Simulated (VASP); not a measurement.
Input of a VASP 6.6.1 run:

File INCAR:

```
  PREC = Accurate
  ENCUT = 500
  EDIFF = 1E-7
  ISMEAR = 0
  SIGMA = 0.1
  LREAL = F
  LASPH = T
  NELM = 200
  ALGO = Normal
  ISIF = 3
  LWAVE = F
  LCHARG = F
  GGA = PE
  IBRION = 2
  NSW = 100
  EDIFFG = -0.01
  GGA_COMPAT = F
  NELMIN = 4
  LMAXMIX = 6
```

KPOINTS

```
Automatic mesh
0
Gamma
  6 6 6
```

File POSCAR:

```
SmTa3Cl2
1.0
    4.8361888763      0.0000000000      0.0000000000
   -2.4180944382      4.1882624244      0.0000000000
    0.0000000000      0.0000000000      6.7004137420
Sm Ta Cl
1 3 2
Direct
    0.6666666667      0.3333333333      0.9486713980
    0.0000000000      0.0000000000      0.5765372644
    0.3333333333      0.6666666667      0.4592693525
    0.6666666667      0.3333333333      0.4855677939
    0.0000000000      0.0000000000      0.9409594438
    0.3333333333      0.6666666667      0.0889947475
```

Potentials or basis: VASP PAW PBE potentials, release 64 (Sm_3, Ta_pv, Cl), 4f in core.

The run is started by

```console
$ cat potpaw_PBE.64/Sm_3/POTCAR potpaw_PBE.64/Ta_pv/POTCAR potpaw_PBE.64/Cl/POTCAR > POTCAR
$ mpirun -np 1 vasp_std > vasp.out
```

(1) Predict the space group after relaxing (to 0.1 Å).

(2) Estimate the relaxed volume.

(3) Estimate the relaxed cell.

Results:

(1) P3m1 (No. 156).

(2) 22.59 Å³/atom.

(3) a = 4.838 Å, b = 4.838 Å, c = 6.687 Å, α = 90.00°, β = 90.00°, γ = 120.00°.

Caveat: the run has no spin polarisation.

Time and hardware: the PBE cell relaxation behind this (6 atoms in its input) needed 12 min (wall time) on one MPI rank of Intel Xeon Platinum 8259CL (Skylake/Cascade Lake). The host was shared with other jobs, which can slow a run.
